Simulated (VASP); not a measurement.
# Cu3O2 (R32) in VASP: single point with PBE

Aim: the single point of Cu3O2 with PBE.

Everything below comes from runs of VASP 6.6.1. Logs are shortened: lines on timing, memory, paths and dates and some standing lists are left out, and cuts for length are marked.

**1. The cell of the first run**

Symmetry: R32, No. 155, trigonal system. The conventional cell has a = 5.461 Å, b = 5.461 Å, c = 6.783 Å, α = 90.00°, β = 90.00°, γ = 120.00°. Cu (site symmetry 2) has 4 O at 2.15 to 2.18 Å and 4 Cu at 2.38 to 2.41 Å within 2.8 Å. Within 2.8 Å of O (site symmetry 3) lie 6 Cu at 2.15 to 2.18 Å.

**2. Single point, PBE, collinear spin**

The input, INCAR:

```
SYSTEM = Cu3O2
PREC = Accurate
ENCUT = 600
EDIFF = 1E-6
ISMEAR = 0
SIGMA = 0.1
LREAL = .False.
LASPH = .True.
NELM = 200
ALGO = Normal
ISIF = 2
LWAVE = .False.
LCHARG = .False.
ISPIN = 2
MAGMOM = 1 1 1 0 0
LORBIT = 11
LMAXMIX = 4
GGA = PE
NBANDS = 34
GGA_COMPAT = .False.
```

The input, KPOINTS:

```
regular mesh
0
Gamma
  6 6 6
  0 0 0
```

The input, POSCAR:

```
Cu3O2
1.0
    2.7303154789      1.5763483767      2.2609434413
   -2.7303154789      1.5763483767      2.2609434413
    0.0000000000     -3.1526967534      2.2609434413
Cu O
3 2
Direct
    0.5000000000      0.2449000000      0.7551000000
    0.7551000000      0.5000000000      0.2449000000
    0.2449000000      0.7551000000      0.5000000000
    0.2521000000      0.2521000000      0.2521000000
    0.7479000000      0.7479000000      0.7479000000
```

Potentials or basis: VASP PAW PBE potentials, release 64 (Cu, O).

Run with:

```sh
> cat potpaw_PBE.64/Cu/POTCAR potpaw_PBE.64/O/POTCAR > POTCAR
> mpirun -np 1 vasp_std > vasp.out
```

OUTCAR:

```text
SYSTEM = Cu3O2
   PREC = Accurate
   ENCUT = 600
   EDIFF = 1E-6
   ISMEAR = 0
   LREAL = .False.
   LASPH = .True.
   NELM = 200
   ISIF = 2
   ISPIN = 2
   LORBIT = 11
   GGA = PE

 ion  position               nearest neighbor table
   1  0.500  0.245  0.755-   4 2.15   5 2.15   5 2.18   4 2.18   2 2.38   3 2.38   2 2.41   3 2.41

   2  0.755  0.500  0.245-   5 2.15   4 2.15   5 2.18   4 2.18   1 2.38   3 2.38   1 2.41   3 2.41

   3  0.245  0.755  0.500-   4 2.15   5 2.15   5 2.18   4 2.18   2 2.38   1 2.38   1 2.41   2 2.41

   4  0.252  0.252  0.252-   1 2.15   3 2.15   2 2.15   1 2.18   2 2.18   3 2.18
   5  0.748  0.748  0.748-   2 2.15   3 2.15   1 2.15   2 2.18   1 2.18   3 2.18

  LATTYP: Found a trigonal (rhomboedric) cell.
 ALAT       =     3.8796084936
 COS(alpha) =     0.0094421245

  Lattice vectors:

 A1 = (   2.7303154789,   1.5763483767,   2.2609434413)
 A2 = (  -2.7303154789,   1.5763483767,   2.2609434413)
 A3 = (   0.0000000000,  -3.1526967534,   2.2609434413)

Analysis of symmetry for initial positions (statically):
=====================================================================
 Subroutine PRICEL returns:
 Original cell was already a primitive cell.

 Routine SETGRP: Setting up the symmetry group for a
 trigonal (rhombohedral) supercell.

 Subroutine GETGRP returns: Found  6 space group operations
 (whereof  6 operations were pure point group operations)
 out of a pool of 12 trial point group operations.

The static configuration has the point symmetry D_3 .

Analysis of symmetry for dynamics (positions and initial velocities):
=====================================================================
 Subroutine PRICEL returns:
 Original cell was already a primitive cell.

 Routine SETGRP: Setting up the symmetry group for a
 trigonal (rhombohedral) supercell.

 Subroutine GETGRP returns: Found  6 space group operations
 (whereof  6 operations were pure point group operations)
 out of a pool of 12 trial point group operations.

The dynamic configuration has the point symmetry D_3 .

Analysis of structural, dynamic, and magnetic symmetry:
=====================================================================
 Subroutine PRICEL returns:
 Original cell was already a primitive cell.

 Routine SETGRP: Setting up the symmetry group for a
 trigonal (rhombohedral) supercell.

 Subroutine GETGRP returns: Found  6 space group operations
 (whereof  6 operations were pure point group operations)
 out of a pool of 12 trial point group operations.

The overall configuration has the point symmetry D_3 .

 Subroutine INISYM returns: Found  6 space group operations
 (whereof  6 operations are pure point group operations),
 and found     1 'primitive' translations

----------------------------------------------------------------------------------------

                                     Primitive cell

  volume of cell :      58.3856

  direct lattice vectors                    reciprocal lattice vectors
     2.730315479  1.576348377  2.260943441     0.183129021  0.105729589  0.147431080
    -2.730315479  1.576348377  2.260943441    -0.183129021  0.105729589  0.147431080
     0.000000000 -3.152696753  2.260943441     0.000000000 -0.211459179  0.147431080

  length of vectors
     3.879608494  3.879608494  3.879608494     0.257780736  0.257780736  0.257780736

  position of ions in fractional coordinates (direct lattice)
     0.500000000  0.244900000  0.755100000
     0.755100000  0.500000000  0.244900000
     0.244900000  0.755100000  0.500000000
     0.252100000  0.252100000  0.252100000
     0.747900000  0.747900000  0.747900000

  ion indices of the primitive-cell ions
   primitive index   ion index
                 1           1
                 2           2
                 3           3
                 4           4
                 5           5

----------------------------------------------------------------------------------------

 KPOINTS: regular mesh

Automatic generation of k-mesh.
 Grid dimensions read from file:
 generate k-points for:    6    6    6

 Generating k-lattice:

  Cartesian coordinates                     Fractional coordinates (reciprocal lattice)
     0.030521503  0.017621598  0.024571847     0.166666667 -0.000000000  0.000000000
    -0.030521503  0.017621598  0.024571847    -0.000000000  0.166666667  0.000000000
     0.000000000 -0.035243196  0.024571847     0.000000000  0.000000000  0.166666667

  Length of vectors
     0.042963456  0.042963456  0.042963456

  Shift w.r.t. Gamma in fractional coordinates (k-lattice)
     0.000000000  0.000000000  0.000000000

 Subroutine IBZKPT returns following result:
 ===========================================

 Found     32 irreducible k-points:

 Following reciprocal coordinates:
            Coordinates               Weight
  0.000000  0.000000  0.000000      1.000000
  0.166667 -0.000000 -0.000000      6.000000
  0.333333  0.000000 -0.000000      6.000000
  0.500000  0.000000  0.000000      3.000000
  0.166667  0.166667  0.000000      6.000000
  0.333333  0.166667  0.000000     12.000000
[... 16 lines left out ...]
  0.500000  0.500000  0.166667      6.000000
 -0.333333  0.500000  0.166667     12.000000
 [... further k-points ...]
   k-points           NKPTS =     32   k-points in BZ     NKDIM =     32   number of bands    NBANDS=     34
   number of dos      NEDOS =    301   number of ions     NIONS =      5
   total plane-waves  NPLWV =  32768
   dimension x,y,z NGX =    32 NGY =   32 NGZ =   32
   dimension x,y,z NGXF=    64 NGYF=   64 NGZF=   64
   ions per type =               3   2
   NGX,Y,Z   is equivalent  to a cutoff of  13.71, 13.71, 13.71 a.u.
   NGXF,Y,Z  is equivalent  to a cutoff of  27.42, 27.42, 27.42 a.u.
 SYSTEM =  Cu3O2
   PREC   = accura    normal or accurate (medium, high low for compatibility)
   ISTART =      0    job   : 0-new  1-cont  2-samecut
   ICHARG =      2    charge: 1-file 2-atom 10-const
   ISPIN  =      2    spin polarized calculation?
   LNONCOLLINEAR =      F non collinear calculations
   LSORBIT =      F    spin-orbit coupling
   LASPH  =      T    aspherical Exc in radial PAW
   ENCUT  =  600.0 eV  44.10 Ry    6.64 a.u.   7.75  7.75  7.75*2*pi/ulx,y,z
   NELM   =    200;   NELMIN=  2; NELMDL= -5     # of ELM steps
   EDIFF  = 0.1E-05   stopping-criterion for ELM
   LREAL  =      F    real-space projection
   EDIFFG = 0.1E-04   stopping-criterion for IOM
   NSW    =      0    number of steps for IOM
[... 5 lines left out ...]
   TEBEG  =    0.0;   TEEND  =   0.0 temperature during run
   PSTRESS=    0.0 pullay stress
   NELECT =      45.0000    total number of electrons
   NUPDOWN=      -1.0000    fix difference up-down
   EMIN   =  10.00;   EMAX   =-10.00  energy-range for DOS
   EFERMI =   0.00;   METHOD = LEGACY
   ISMEAR =     0;   SIGMA  =   0.10  broadening in eV -4-tet -1-fermi 0-gaus
   EFERMI_NEDOS =   21; number of points for ismear=-14 and -15
   IALGO  =     38    algorithm
   IMIX   =      4    mixing-type and parameters
     AMIX     =   0.40;   BMIX     =  1.00
     AMIX_MAG =   1.60;   BMIX_MAG =  1.00
  volume/ion in A,a.u.               =      11.68        78.80
  Fermi-wavevector in a.u.,A,eV,Ry     =   1.500987  2.836455 30.653419  2.252963
  Thomas-Fermi vector in A             =   2.612416
   LORBIT       =     11    0 simple, 1 ext, 2 COOP (PROOUT), +10 PAW based schemes
   GGA     = PE    functional components
   LHFCALC =     F    Hartree Fock is set to
   AEXX    =    0.0000 exact exchange contribution
   IVDW    =     0    specifies the selected vdW correction
   LEPSILON=     F    determine dielectric tensor
   LRPA    =     F    only Hartree local field effects (RPA)
 spin polarized calculation
 Gauss-broadening in eV      SIGMA  =   0.10
  energy-cutoff  :      600.00
  volume of cell :       58.39
 maximum number of plane-waves:      1964
   NGX = 15   NGY = 15   NGZ = 15

 number of electron      44.9999991 magnetization       1.0506650

 Free energy of the ion-electron system (eV)
  ---------------------------------------------------
  ext. energy  EPLUGINS =         0.00000000
  ---------------------------------------------------
  free energy    TOTEN  =       -21.43035976 eV

  energy without entropy =      -21.41025804  energy(sigma->0) =      -21.42030890

 E-fermi :   4.7372     XC(G=0): -11.3629

 val. band max:        4.7350480261   @ k =   0.5000   0.0000   0.0000
 cond. band min:       4.7423816341   @ k =  -0.3333   0.3333   0.0000
 fundamental gap:      0.0073336080
 Fermi energy:         4.7372348662

 spin component 1

 k-point     1 :       0.0000    0.0000    0.0000
  band No.  band energies     occupation
      1     -14.0390      1.00000
      2     -13.3539      1.00000
      3      -0.5397      1.00000
      4      -0.4522      1.00000
      5      -0.4522      1.00000
      6      -0.0102      1.00000
[... 26 lines left out ...]
     33      18.5005      0.00000
     34      19.3647      0.00000

 k-point     2 :       0.1667   -0.0000   -0.0000
  band No.  band energies     occupation
      1     -13.9771      1.00000
      2     -13.3794      1.00000
      3      -0.6397      1.00000
      4      -0.5604      1.00000
      5      -0.3926      1.00000
      6      -0.2926      1.00000
[... 26 lines left out ...]
     33      18.7154      0.00000
     34      19.0702      0.00000
[... 775 lines left out ...]
     33      19.7950      0.00000
     34      20.9635      0.00000

 k-point    24 :      -0.3333    0.5000    0.1667
  band No.  band energies     occupation
      1     -13.5646      1.00000
      2     -13.5234      1.00000
      3      -1.6229      1.00000
      4      -1.3253      1.00000
      5      -0.2282      1.00000
      6      -0.1214      1.00000
[... 26 lines left out ...]
     33      19.6877      0.00000
     34      21.0557      0.00000

 [... further k-points ...]

 spin component 2

 k-point     1 :       0.0000    0.0000    0.0000
  band No.  band energies     occupation
      1     -13.7713      1.00000
      2     -13.0540      1.00000
      3      -0.3385      1.00000
      4      -0.2651      1.00000
      5      -0.2651      1.00000
      6       0.2502      1.00000
[... 26 lines left out ...]
     33      18.4947      0.00000
     34      19.3954      0.00000

 k-point     2 :       0.1667   -0.0000   -0.0000
  band No.  band energies     occupation
      1     -13.7067      1.00000
      2     -13.0808      1.00000
      3      -0.4546      1.00000
      4      -0.3615      1.00000
      5      -0.2009      1.00000
      6      -0.0637      1.00000
[... 26 lines left out ...]
     33      18.7172      0.00000
     34      19.0875      0.00000
[... 775 lines left out ...]
     33      19.8157      0.00000
     34      21.0067      0.00000

 k-point    24 :      -0.3333    0.5000    0.1667
  band No.  band energies     occupation
      1     -13.2752      1.00000
      2     -13.2314      1.00000
      3      -1.4819      1.00000
      4      -1.1797      1.00000
      5      -0.0316      1.00000
      6       0.1173      1.00000
[... 26 lines left out ...]
     33      19.7260      0.00000
     34      21.0827      0.00000

 [... further k-points ...]

------------------------ aborting loop because EDIFF is reached ----------------------------------------

  FORCE on cell =-STRESS in cart. coord.  units (eV):
  Direction    XX          YY          ZZ          XY          YZ          ZX
  --------------------------------------------------------------------------------------
  -------------------------------------------------------------------------------------
  Total       -1.3304005     -1.3304005      2.8358835      0.0000000      0.0000000      0.0000000
  in kB      -36.5079113    -36.5079113     77.8203140      0.0000000      0.0000000      0.0000000
  external PRESSURE =       1.6014971 kB  Pullay stress =       0.0000000 kB

 VOLUME and BASIS-vectors are now :
 -----------------------------------------------------------------------------
  energy-cutoff  :      600.00
  volume of cell :       58.39
      direct lattice vectors                 reciprocal lattice vectors
     2.730315479  1.576348377  2.260943441     0.183129021  0.105729589  0.147431080
    -2.730315479  1.576348377  2.260943441    -0.183129021  0.105729589  0.147431080
     0.000000000 -3.152696753  2.260943441     0.000000000 -0.211459179  0.147431080

 POSITION                                       TOTAL-FORCE (eV/Angst)
 -----------------------------------------------------------------------------------
      0.69650     -1.20638      3.39142         0.461851     -0.799949      0.000000
      0.69650      1.20638      3.39142         0.461851      0.799949      0.000000
     -1.39301      0.00000      3.39142        -0.923701     -0.000000      0.000000
      0.00000      0.00000      1.70995         0.000000     -0.000000      0.159362
      0.00000      0.00000      5.07288         0.000000     -0.000000     -0.159362
 -----------------------------------------------------------------------------------
    total drift:                                0.000000     -0.000000      0.000000

  FREE ENERGIE OF THE ION-ELECTRON SYSTEM (eV)
  ---------------------------------------------------
  free  energy   TOTEN  =       -21.4303597581 eV

  energy  without entropy=      -21.4102580397  energy(sigma->0) =      -21.42030890

 total charge

# of ion       s       p       d       tot
------------------------------------------
    1        0.347   0.314   9.241   9.903
    2        0.347   0.314   9.241   9.903
    3        0.347   0.314   9.241   9.903
    4        1.574   3.287   0.000   4.861
    5        1.574   3.287   0.000   4.861
--------------------------------------------------
tot          4.191   7.518  27.724  39.433

 magnetization (x)

# of ion       s       p       d       tot
------------------------------------------
    1       -0.007  -0.005   0.251   0.239
    2       -0.007  -0.005   0.251   0.239
    3       -0.007  -0.005   0.251   0.239
    4        0.002   0.162   0.000   0.164
    5        0.002   0.162   0.000   0.164
--------------------------------------------------
tot         -0.015   0.309   0.752   1.046
```

It took 82 s on 1 thread of Oxide Virtual Turin-like, shared host; peak memory 0.23 GiB.

Results:

```
Free energy                                           : -21.4304 eV
Pressure                                              : 0.2 GPa
Largest force                                         : 0.924 eV/Å
Net moment                                            : 1.05 μB per cell
Site moments                                          : Cu +0.24; O +0.16 μB
Valence electrons inside the program's atomic spheres : Cu 9.90; O 4.86
```

Forces in eV/Å, atoms in the order of the input:
```
Cu   0.462 -0.800  0.000
Cu   0.462  0.800  0.000
Cu  -0.924  0.000  0.000
O    0.000  0.000  0.159
O    0.000  0.000 -0.159
```

Stress tensor (GPa, compression positive):
```
-3.65  0.00  0.00
 0.00 -3.65  0.00
 0.00  0.00  7.78
```

Caveat: the stress differs along the axes, from -4 to 8 GPa; a moment this small can come from the mesh or the smearing.
